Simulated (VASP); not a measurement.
# C (P6_3/mmc) in VASP: further runs

C is run at these levels: LDA; tasks: single point.

Program: VASP 6.6.1. These are calculated values, not measurements. Logs are shortened: lines on timing, memory, paths and dates and some standing lists are left out, and cuts for length are marked.

## Step 1: The cell of the first run

The structure is hexagonal, space group P6_3/mmc (No. 194). Conventional cell: a = 2.402 Å, b = 2.402 Å, c = 8.789 Å, α = 90.00°, β = 90.00°, γ = 120.00°. Within 2.0 Å of C (site symmetry 3m) lie 4 C at 1.48 to 1.66 Å. C (site symmetry 3m) has 4 C at 1.48 to 1.68 Å within 2.0 Å.

## Step 2: Single point, LDA (atoms displaced along a vibrational mode, the cell strained)

The input, INCAR:

```
SYSTEM = C
PREC = Accurate
ENCUT = 520
EDIFF = 1E-6
ISMEAR = 0
SIGMA = 0.05
LREAL = .FALSE.
LASPH = .TRUE.
NELM = 100
ALGO = Normal
ISIF = 2
LWAVE = .FALSE.
LCHARG = .FALSE.
GGA = CA
NBANDS = 26
```

The input, KPOINTS:

```
Automatic mesh
0
G
  12 12 4
  0 0 0
```

The input, POSCAR:

```
C
1.0
    2.4024880687      0.0000000000      0.0000000000
   -1.2012440343      2.0806156998      0.0000000000
    0.0000000000      0.0000000000      8.7892647126
C
8
Direct
    0.0000000000      0.0000000000      0.0943974049
    0.0000000000      0.0000000000      0.5943974049
    0.0000000000      0.0000000000      0.4056025951
    0.0000000000      0.0000000000      0.9056025951
    0.3333333333      0.6666666667      0.1544085368
    0.6666666667      0.3333333333      0.6544085368
    0.3333333333      0.6666666667      0.3455914632
    0.6666666667      0.3333333333      0.8455914632
```

Potentials or basis: VASP PAW LDA potentials, release 64 (C).

Run with:

```sh
cat potpaw_LDA.64/C/POTCAR > POTCAR
mpirun -np 1 vasp_std > vasp.out
```

OUTCAR:

```text
SYSTEM = C
   PREC = Accurate
   ENCUT = 520
   EDIFF = 1E-6
   ISMEAR = 0
   LREAL = .FALSE.
   LASPH = .TRUE.
   NELM = 100
   ISIF = 2
   GGA = CA

 ion  position               nearest neighbor table
   1  0.000  0.000  0.094-   5 1.48   5 1.48   5 1.48   4 1.66
   2  0.000  0.000  0.594-   6 1.48   6 1.48   6 1.48   3 1.66
   3  0.000  0.000  0.406-   7 1.48   7 1.48   7 1.48   2 1.66
   4  0.000  0.000  0.906-   8 1.48   8 1.48   8 1.48   1 1.66
   5  0.333  0.667  0.154-   1 1.48   1 1.48   1 1.48   7 1.68
   6  0.667  0.333  0.654-   2 1.48   2 1.48   2 1.48   8 1.68
   7  0.333  0.667  0.346-   3 1.48   3 1.48   3 1.48   5 1.68
   8  0.667  0.333  0.846-   4 1.48   4 1.48   4 1.48   6 1.68

  LATTYP: Found a hexagonal cell.
 ALAT       =     2.4024880687
 C/A-ratio  =     3.6584009832

  Lattice vectors:

 A1 = (   2.4024880687,   0.0000000000,   0.0000000000)
 A2 = (  -1.2012440343,   2.0806156998,   0.0000000000)
 A3 = (   0.0000000000,   0.0000000000,   8.7892647126)

Analysis of symmetry for initial positions (statically):
=====================================================================
 Subroutine PRICEL returns:
 Original cell was already a primitive cell.

 Routine SETGRP: Setting up the symmetry group for a
 hexagonal supercell.

 Subroutine GETGRP returns: Found 24 space group operations
 (whereof 12 operations were pure point group operations)
 out of a pool of 24 trial point group operations.

The static configuration has the point symmetry D_3d.
 The point group associated with its full space group is D_6h.

Analysis of symmetry for dynamics (positions and initial velocities):
=====================================================================
 Subroutine PRICEL returns:
 Original cell was already a primitive cell.

 Routine SETGRP: Setting up the symmetry group for a
 hexagonal supercell.

 Subroutine GETGRP returns: Found 24 space group operations
 (whereof 12 operations were pure point group operations)
 out of a pool of 24 trial point group operations.

The dynamic configuration has the point symmetry D_3d.
 The point group associated with its full space group is D_6h.

 Subroutine INISYM returns: Found 24 space group operations
 (whereof 12 operations are pure point group operations),
 and found     1 'primitive' translations

----------------------------------------------------------------------------------------

                                     Primitive cell

  volume of cell :      43.9345

  direct lattice vectors                    reciprocal lattice vectors
     2.402488069  0.000000000  0.000000000     0.416235158  0.240313480  0.000000000
    -1.201244034  2.080615700  0.000000000     0.000000000  0.480626961  0.000000000
     0.000000000  0.000000000  8.789264713     0.000000000  0.000000000  0.113775160

  length of vectors
     2.402488069  2.402488069  8.789264713     0.480626961  0.480626961  0.113775160

  position of ions in fractional coordinates (direct lattice)
     0.000000000  0.000000000  0.094397405
     0.000000000  0.000000000  0.594397405
     0.000000000  0.000000000  0.405602595
     0.000000000  0.000000000  0.905602595
     0.333333333  0.666666667  0.154408537
     0.666666667  0.333333333  0.654408537
     0.333333333  0.666666667  0.345591463
     0.666666667  0.333333333  0.845591463

  ion indices of the primitive-cell ions
   primitive index   ion index
                 1           1
                 2           2
                 3           3
                 4           4
                 5           5
                 6           6
                 7           7
                 8           8

----------------------------------------------------------------------------------------

 KPOINTS: Automatic mesh

Automatic generation of k-mesh.
 Grid dimensions read from file:
 generate k-points for:   12   12    4

 Generating k-lattice:

  Cartesian coordinates                     Fractional coordinates (reciprocal lattice)
     0.034686263  0.020026123  0.000000000     0.083333333  0.000000000  0.000000000
     0.000000000  0.040052247  0.000000000     0.000000000  0.083333333  0.000000000
     0.000000000  0.000000000  0.028443790     0.000000000  0.000000000  0.250000000

  Length of vectors
     0.040052247  0.040052247  0.028443790

  Shift w.r.t. Gamma in fractional coordinates (k-lattice)
     0.000000000  0.000000000  0.000000000

 Subroutine IBZKPT returns following result:
 ===========================================

 Found     57 irreducible k-points:

 Following reciprocal coordinates:
            Coordinates               Weight
  0.000000  0.000000  0.000000      1.000000
  0.083333  0.000000  0.000000      6.000000
  0.166667  0.000000  0.000000      6.000000
  0.250000  0.000000  0.000000      6.000000
  0.333333  0.000000  0.000000      6.000000
  0.416667  0.000000  0.000000      6.000000
[... 16 lines left out ...]
  0.250000  0.000000  0.250000     12.000000
  0.333333  0.000000  0.250000     12.000000
 [... further k-points ...]
   k-points           NKPTS =     57   k-points in BZ     NKDIM =     57   number of bands    NBANDS=     26
   number of dos      NEDOS =    301   number of ions     NIONS =      8
   total plane-waves  NPLWV =  22680
   dimension x,y,z NGX =    18 NGY =   18 NGZ =   70
   dimension x,y,z NGXF=    36 NGYF=   36 NGZF=  140
   ions per type =               8
   NGX,Y,Z   is equivalent  to a cutoff of  12.46, 12.46, 13.24 a.u.
   NGXF,Y,Z  is equivalent  to a cutoff of  24.91, 24.91, 26.48 a.u.
 SYSTEM =  C
   PREC   = accura    normal or accurate (medium, high low for compatibility)
   ISTART =      0    job   : 0-new  1-cont  2-samecut
   ICHARG =      2    charge: 1-file 2-atom 10-const
   ISPIN  =      1    spin polarized calculation?
   LNONCOLLINEAR =      F non collinear calculations
   LSORBIT =      F    spin-orbit coupling
   LASPH  =      T    aspherical Exc in radial PAW
   ENCUT  =  520.0 eV  38.22 Ry    6.18 a.u.   4.47  4.47 16.34*2*pi/ulx,y,z
   NELM   =    100;   NELMIN=  2; NELMDL= -5     # of ELM steps
   EDIFF  = 0.1E-05   stopping-criterion for ELM
   LREAL  =      F    real-space projection
   EDIFFG = 0.1E-04   stopping-criterion for IOM
   NSW    =      0    number of steps for IOM
   IBRION =     -1    ionic relax: 0-MD 1-quasi-New 2-CG
   NFREE  =      0    steps in history (QN), initial steepest desc. (CG)
   ISIF   =      2    stress and relaxation
   ISYM   =      2    0-nonsym 1-usesym 2-fastsym
   POTIM  = 0.5000    time-step for ionic-motion
   TEBEG  =    0.0;   TEEND  =   0.0 temperature during run
   PSTRESS=    0.0 pullay stress
   NELECT =      32.0000    total number of electrons
   NUPDOWN=      -1.0000    fix difference up-down
   EMIN   =  10.00;   EMAX   =-10.00  energy-range for DOS
   EFERMI =   0.00;   METHOD = LEGACY
   ISMEAR =     0;   SIGMA  =   0.05  broadening in eV -4-tet -1-fermi 0-gaus
   EFERMI_NEDOS =   21; number of points for ismear=-14 and -15
   IALGO  =     38    algorithm
   IMIX   =      4    mixing-type and parameters
     AMIX     =   0.40;   BMIX     =  1.00
     AMIX_MAG =   1.60;   BMIX_MAG =  1.00
  volume/ion in A,a.u.               =       5.49        37.06
  Fermi-wavevector in a.u.,A,eV,Ry     =   1.472955  2.783482 29.519169  2.169598
  Thomas-Fermi vector in A             =   2.587907
   LORBIT       =      0    0 simple, 1 ext, 2 COOP (PROOUT), +10 PAW based schemes
   GGA     = CA    functional components
   LHFCALC =     F    Hartree Fock is set to
   AEXX    =    0.0000 exact exchange contribution
   IVDW    =     0    specifies the selected vdW correction
   LEPSILON=     F    determine dielectric tensor
   LRPA    =     F    only Hartree local field effects (RPA)
 non-spin polarized calculation
 Gauss-broadening in eV      SIGMA  =   0.05
  energy-cutoff  :      520.00
  volume of cell :       43.93
 maximum number of plane-waves:      1215
 NGX is ok and might be reduce to    18

 number of electron      32.0000005 magnetization

 Free energy of the ion-electron system (eV)
  ---------------------------------------------------
  ext. energy  EPLUGINS =         0.00000000
  ---------------------------------------------------
  free energy    TOTEN  =       -79.68719443 eV

  energy without entropy =      -79.68719443  energy(sigma->0) =      -79.68719443

 E-fermi :  10.5201     XC(G=0): -13.6470

 val. band max:       10.2009036483   @ k =   0.0000   0.0000   0.0000
 cond. band min:      12.7175784924   @ k =   0.0000   0.0000   0.0000
 fundamental gap:      2.5166748441
 Fermi energy:        10.5200568445

 k-point     1 :       0.0000    0.0000    0.0000
  band No.  band energies     occupation
      1     -11.6443      2.00000
      2     -10.2291      2.00000
      3     -10.1418      2.00000
      4      -7.1917      2.00000
      5      -3.3460      2.00000
      6       2.3180      2.00000
[... 18 lines left out ...]
     25      19.3131      0.00000
     26      19.7287      0.00000

 k-point     2 :       0.0833    0.0000    0.0000
  band No.  band energies     occupation
      1     -11.4566      2.00000
      2     -10.0443      2.00000
      3      -9.9577      2.00000
      4      -7.0236      2.00000
      5      -3.1561      2.00000
      6       2.4597      2.00000
[... 18 lines left out ...]
     25      19.6547      0.00000
     26      19.9721      0.00000

 k-point     3 :       0.1667    0.0000    0.0000
  band No.  band energies     occupation
      1     -10.8947      2.00000
      2      -9.4916      2.00000
      3      -9.4072      2.00000
      4      -6.5211      2.00000
      5      -2.5928      2.00000
      6       2.8661      2.00000
[... 572 lines left out ...]
 k-point    23 :       0.2500    0.0000    0.2500
  band No.  band energies     occupation
      1      -9.8726      2.00000
      2      -9.1529      2.00000
      3      -7.7732      2.00000
      4      -6.0894      2.00000
      5      -1.1275      2.00000
      6       1.7495      2.00000
[... 18 lines left out ...]
     25      20.9775      0.00000
     26      22.5920      0.00000

 k-point    24 :       0.3333    0.0000    0.2500
  band No.  band energies     occupation
      1      -8.5853      2.00000
      2      -7.8785      2.00000
      3      -6.5322      2.00000
      4      -4.9166      2.00000
      5      -0.2315      2.00000
      6       0.2278      2.00000
[... 18 lines left out ...]
     25      21.2106      0.00000
     26      21.8118      0.00000

 [... further k-points ...]
[... 5 lines left out ...]
  --------------------------------------------------------------------------------------
  -------------------------------------------------------------------------------------
  Total       14.2421483     14.2421483    -18.8797492      0.0000000     -0.0000000      0.0000000
  in kB      519.3742693    519.3742693   -688.4955650      0.0000000     -0.0000000      0.0000000
  external PRESSURE =     116.7509912 kB  Pullay stress =       0.0000000 kB

 VOLUME and BASIS-vectors are now :
 -----------------------------------------------------------------------------
  energy-cutoff  :      520.00
  volume of cell :       43.93
      direct lattice vectors                 reciprocal lattice vectors
     2.402488069  0.000000000  0.000000000     0.416235158  0.240313480  0.000000000
    -1.201244034  2.080615700  0.000000000     0.000000000  0.480626961  0.000000000
     0.000000000  0.000000000  8.789264713     0.000000000  0.000000000  0.113775160

 POSITION                                       TOTAL-FORCE (eV/Angst)
 -----------------------------------------------------------------------------------
      0.00000      0.00000      0.82968        -0.000000     -0.000000     -0.494442
      0.00000      0.00000      5.22432         0.000000      0.000000     -0.494442
      0.00000      0.00000      3.56495        -0.000000      0.000000      0.494442
      0.00000      0.00000      7.95958         0.000000      0.000000      0.494442
     -0.00000      1.38708      1.35714        -0.000000      0.000000      0.456309
      1.20124      0.69354      5.75177        -0.000000      0.000000      0.456309
     -0.00000      1.38708      3.03749         0.000000     -0.000000     -0.456309
      1.20124      0.69354      7.43213         0.000000      0.000000     -0.456309
 -----------------------------------------------------------------------------------
    total drift:                                0.000000     -0.000000      0.000000

  FREE ENERGIE OF THE ION-ELECTRON SYSTEM (eV)
  ---------------------------------------------------
  free  energy   TOTEN  =       -79.6871944256 eV

  energy  without entropy=      -79.6871944256  energy(sigma->0) =      -79.68719443
```

Wall time 32 s (1 thread of Intel Xeon 8481C, shared host); peak memory 0.16 GiB.

What came out:

- Free energy: -79.6872 eV
- Pressure: 11.7 GPa
- Largest force: 0.494 eV/Å
- Band gap on the k mesh: 2.52 eV

Forces in eV/Å, atoms in the order of the input:
```
C    0.000  0.000 -0.494
C    0.000  0.000 -0.494
C    0.000  0.000  0.494
C    0.000  0.000  0.494
C    0.000  0.000  0.456
C    0.000  0.000  0.456
C    0.000  0.000 -0.456
C    0.000  0.000 -0.456
```

Stress tensor (GPa, compression positive):
```
 51.94   0.00   0.00
  0.00  51.94   0.00
  0.00   0.00 -68.85
```

Levels at points of the mesh, in eV from the valence-band top:
```tsv
k point	band 13	band 14	band 15	band 16	band 17	band 18	band 19	band 20
(0.00, 0.00, 0.00)	-1.10	-0.09	0.00	0.00	2.52	6.76	6.76	8.04
(0.50, 0.00, 0.00)	-4.84	-4.77	-3.65	-3.47	4.24	5.03	6.20	6.71
(0.00, 0.00, 0.50)	-0.38	-0.38	-0.38	-0.38	5.70	5.70	7.25	7.25
(0.50, 0.00, 0.50)	-4.58	-4.58	-3.91	-3.91	5.74	5.74	6.19	6.19
```

Caveat: the cell differs from its parent crystal (atoms displaced along a vibrational mode, the cell strained); the stress differs along the axes, from -69 to 52 GPa.

## Step 3: Single point, LDA (atoms displaced along a vibrational mode, the cell strained)

The input, INCAR:

```
  PREC = Accurate
  ENCUT = 1300
  EDIFF = 1E-6
  ISMEAR = 0
  SIGMA = 0.05
  LREAL = F
  LASPH = T
  NELM = 120
  ALGO = Normal
  ISIF = 2
  LWAVE = F
  LCHARG = F
  GGA = CA
  NBANDS = 26
  GGA_COMPAT = F
```

The input, KPOINTS:

```
regular mesh
0
Gamma
  12 12 4
```

The input, POSCAR:

```
C
1.0
    2.5186290723      0.0000000000      0.0000000000
   -1.2593145361      2.1811967593      0.0000000000
    0.0000000000      0.0000000000      8.0228736867
C
8
Direct
    0.0000000000      0.0000000000      0.0885539126
    0.0000000000      0.0000000000      0.5885539126
    0.0000000000      0.0000000000      0.4114460874
    0.0000000000      0.0000000000      0.9114460874
    0.3333333333      0.6666666667      0.1589518456
    0.6666666667      0.3333333333      0.6589518456
    0.3333333333      0.6666666667      0.3410481544
    0.6666666667      0.3333333333      0.8410481544
```

Potentials or basis: VASP PAW LDA potentials, release 64 (C_h).

Run with:

```sh
cat potpaw_LDA.64/C_h/POTCAR > POTCAR
mpirun -np 1 vasp_std > vasp.out
```

Run time: 4.7 min. Hardware: 1 thread of Intel Xeon Platinum 8259CL at 2.50GHz (Skylake/Cascade Lake), shared host; peak memory 0.32 GiB.

Results (log left out):

```
Free energy            : -80.4365 eV
Pressure               : 5.4 GPa
Largest force          : 3.579 eV/Å
Band gap on the k mesh : 3.64 eV (least direct gap 3.84 eV)
```

Forces on the atoms (eV/Å):
```
C    0.000  0.000  3.579
C    0.000  0.000  3.579
C    0.000  0.000 -3.579
C    0.000  0.000 -3.579
C    0.000  0.000 -2.747
C    0.000  0.000 -2.747
C    0.000  0.000  2.747
C    0.000  0.000  2.747
```

Stress tensor (GPa, compression positive):
```
-14.60   0.00   0.00
  0.00 -14.60   0.00
  0.00   0.00  45.53
```

Levels at points of the mesh, in eV from the valence-band top:
| k point | band 14 | band 15 | band 16 | band 17 | band 18 | band 19 |
| --- | --- | --- | --- | --- | --- | --- |
| (0.00, 0.00, 0.00) | -1.96 | 0.00 | 0.00 | 3.84 | 3.84 | 6.43 |
| (0.50, 0.00, 0.00) | -5.48 | -4.80 | -2.90 | 3.69 | 4.76 | 5.43 |
| (0.00, 0.00, 0.50) | -1.00 | -1.00 | -1.00 | 5.00 | 5.00 | 5.00 |
| (0.50, 0.00, 0.50) | -5.92 | -3.88 | -3.88 | 4.09 | 4.09 | 6.37 |

Caveat: the cell differs from its parent crystal (atoms displaced along a vibrational mode, the cell strained); the stress differs along the axes, from -15 to 46 GPa; forces of over 1 eV/Å act on the atoms, so gaps and moduli don't describe the material at rest. A k mesh can miss the band edges.
